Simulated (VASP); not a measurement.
# Al19Si: single point with PBE

The system is Al19Si, a slab with vacuum.

```
Al Si
1.0
     5.71456    0.00000    0.00000
    -2.85728    4.94896    0.00000
     0.00000    0.00000   21.33185
Al Si
19 1
Direct
  0.00000 0.00000 0.28023
  0.99950 0.49975 0.27962
  0.50025 0.00050 0.27962
  0.50025 0.49975 0.27962
  0.33399 0.16699 0.39121
  0.33333 0.66667 0.39094
  0.83301 0.16699 0.39121
  0.83301 0.66601 0.39121
  0.66667 0.83333 0.50000
  0.16667 0.33333 0.50000
  0.16667 0.83333 0.50000
  0.99935 0.49967 0.60879
  0.00000 0.00000 0.60906
  0.50033 0.49967 0.60879
  0.50033 0.00065 0.60879
  0.33333 0.66667 0.71976
  0.33383 0.16691 0.72038
  0.83309 0.66617 0.72038
  0.83309 0.16691 0.72038
  0.66667 0.33333 0.50000
```

```yaml
Program: VASP 6.6.1
Task: single point
Functional: PBE
Potentials_or_basis: VASP PAW PBE potentials, release 64 (Al, Si)
Cutoff: 400 eV
k_mesh: 12 × 12 × 1
Occupations: methfessel-paxton, width 0.1 eV
Spin: no spin polarisation
Dipole_correction: yes
Further_INCAR_settings: ALGO = Normal; EDIFF = 1e-06; NBANDS = 46; NELMDL = -8
```

```json
{
 "Largest force": "0.054 eV/Å",
 "Band gap on the k mesh": "zero (an odd number of electrons rules out a gap without spin polarisation)"
}
```

Forces in eV/Å, atoms in the order of the input:
```
Al   0.000  0.000  0.054
Al  -0.011 -0.006  0.031
Al   0.000  0.012  0.031
Al   0.011 -0.006  0.031
Al   0.032  0.019  0.020
Al   0.000  0.000  0.003
Al  -0.032  0.019  0.020
Al   0.000 -0.037  0.020
Al   0.000  0.000  0.000
Al   0.000  0.000  0.000
Al   0.000  0.000  0.000
Al  -0.032 -0.019 -0.020
Al   0.000  0.000 -0.003
Al   0.032 -0.019 -0.020
Al   0.000  0.037 -0.020
Al   0.000  0.000 -0.054
Al   0.011  0.006 -0.031
Al   0.000 -0.012 -0.031
Al  -0.011  0.006 -0.031
Si   0.000  0.000  0.000
```

Levels at points of the mesh, in eV from the Fermi level:
```tsv
k point	band 28	band 29	band 30	band 31	band 32	band 33
(0.00, 0.00, 0.00)	-1.46	-1.46	-1.44	-1.28	-0.22	0.05
(0.50, 0.00, 0.00)	-0.07	0.06	0.10	0.25	0.25	0.68
```

Run time: 10 min on 1 thread of Intel(R) Xeon(R) Processor (Emerald Rapids), with other jobs on the host, peak memory 0.65 GiB.
